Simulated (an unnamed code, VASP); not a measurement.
# Two plane-wave programs on InPd

File INCAR:

```
ALGO = Fast
EDIFF = 1E-6
ENCUT = 520
GGA = PE
ISIF = 2
ISMEAR = 0
LASPH = True
LCHARG = False
LREAL = False
LWAVE = False
NBANDS = 18
NELM = 80
PREC = Accurate
SIGMA = 0.1
```

File KPOINTS:

```
k-points
0
Gamma
  14 14 14
```

The input POSCAR:

```
InPd
1.0
    3.1673811253      0.0000000000      0.0000000000
    0.0000000000      3.1673811253      0.0000000000
    0.0000000000      0.0000000000      3.1673811253
In Pd
1 1
Direct
    0.0000000000      0.0000000000      0.0000000000
    0.5000000000      0.5000000000      0.5000000000
```

Input for the unnamed code:

```yaml
crystal:
  lattice:
    - [3.1673811253, 0.0, 0.0]
    - [0.0, 3.1673811253, 0.0]
    - [0.0, 0.0, 3.1673811253]
  atoms:
    - { symbol: In, position: [0.0, 0.0, 0.0] }
    - { symbol: Pd, position: [0.5, 0.5, 0.5] }
basis:
  ecutwfc: 420
kpoints:
  mp_grid: { grid: [14, 14, 14] }
hamiltonian:
  xc: pbe
scf:
  occupations: { method: gaussian, width: 0.1 }
output:
  forces: true
  stress: true
  eigenvalues: true
```

Alike in both runs: task single point; functional PBE; k mesh 14 × 14 × 14; occupations gaussian, width 0.1 eV; no spin polarisation.

|  | VASP | unnamed code |
| --- | --- | --- |
| version | VASP 6.6.1 | unnamed code |
| potentials or method | VASP PAW PBE potentials, release 64 (In_d, Pd), cutoff 520 eV | scalar-relativistic, plane waves, PAW |
| valence electrons in the cell | 23 | 31 |

VASP gave:

| Item | Value |
| --- | --- |
| gap on the k mesh at the Fermi level (eV) | none |
| pressure (GPa) | 20.7 |

**Question.** Estimate the unnamed code's values.

**Answer.** gap on the k mesh at the Fermi level (eV): none; pressure (GPa): 20.5.

A gap of «none» marks a metal or a gap that the smearing closes. VASP's potentials hold 23 valence electrons a cell and the unnamed code's 31, so a difference there can come from the potentials and not from the codes.

Cost of the runs:

|  | unnamed code | VASP |
| --- | --- | --- |
| wall time | 2 s | not given |
| run on | 1 thread | 1 core |
| processor | Intel Xeon 6975P-C (Granite Rapids) | Intel Xeon 8259CL |
| launch command | `dft run input.yaml --threads 1 --pin off --max-ram 2560MiB --backend cpu --events-out ev --progress --plain --runs-dir out` | `mpirun -np 1 vasp_std > vasp.out` |

Each time is that of a single run on a shared host, so it is rough. A time includes anything else that the run computed. The unnamed code was a development build.
